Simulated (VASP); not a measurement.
## GeSb: single point with PBE+D3(BJ)

The system is GeSb, a slab with vacuum.

```
CELL_PARAMETERS angstrom
4.04577 0.00000 0.00000
-2.02289 3.50374 0.00000
0.00000 0.00000 19.83420
ATOMIC_POSITIONS crystal
Ge 0.33333 0.66667 0.26138
Ge 0.66667 0.33333 0.22688
Sb 0.77778 0.22222 0.58153
Sb 0.44444 0.55556 0.49834
```

This cell differs from its parent crystal: layers slid over each other.

```yaml
Program: VASP 6.6.1
Task: single point
Functional: PBE
Dispersion: D3(BJ)
Potentials_or_basis: VASP PAW PBE potentials, release 64 (Ge_d, Sb)
Cutoff: 410 eV
k_mesh: 9 × 9 × 1
Occupations: gaussian, width 0.1 eV
Spin: no spin polarisation
```

```
Largest force              : 0.254 eV/Å
Band gap on the k mesh     : 0.01 eV
Dispersion energy per atom : -0.225 eV
```

Forces on the atoms (eV/Å):
```
Ge   0.001 -0.001  0.058
Ge   0.003 -0.002  0.043
Sb   0.000  0.000  0.153
Sb  -0.004  0.003 -0.254
```

Levels at points of the mesh, in eV from the valence-band top:
```
           k point  band 17  band 18  band 19  band 20  band 21  band 22
(0.00, 0.00, 0.00)    -0.46    -0.25    -0.25     0.48     1.41     2.52
```

Wall time 3.7 min on 1 thread of Intel(R) Xeon(R) Processor (Emerald Rapids), with other jobs on the host, peak memory 0.39 GiB.

Caveat: the cell differs from its parent crystal (layers slid over each other); spin-orbit coupling is left out, which moves the levels of the heavy elements.
